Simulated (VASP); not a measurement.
Na32H33 (a cell with a defect), 65 atoms in the cell. The cell holds a defect, 65 atoms: a = 9.586 Å, b = 9.586 Å, c = 9.586 Å, α = 90.00°, β = 90.00°, γ = 90.00°. 

```yaml
Program: VASP 6.6.1
Task: relaxation of the atoms
Functional: PBEsol
Potentials_or_basis: VASP PAW PBE potentials, release 64 (H, Na_pv)
Cutoff: 520 eV
k_mesh: 1 × 1 × 1, shifted
Occupations: fermi-dirac, width 0.05 eV
Spin: no spin polarisation
Dipole_correction: no
Charge: 1
Further_INCAR_settings: LREAL = Auto; ALGO = Normal; EDIFF = 1e-06; ISYM = 0; IBRION = 2; EDIFFG = -0.03; NSW = 100; NELECT = 256.0
```

Potentials or basis: VASP PAW PBE potentials, release 64 (H, Na_pv).

Launch:

```bash
$ cat potpaw_PBE.64/H/POTCAR potpaw_PBE.64/Na_pv/POTCAR > POTCAR
$ mpirun -np 4 vasp_std > vasp.out
```

Hardware: 4 MPI ranks on Intel(R) Xeon(R) 6975P-C (Granite Rapids) (shared host).

Q: How long does it take, and how much memory?

A: Run time: 91 min on 4 MPI ranks on Intel(R) Xeon(R) 6975P-C (Granite Rapids) (shared host), peak memory 0.37 GiB a rank. Counts: scf iterations 522, k points 4, ion steps 74.
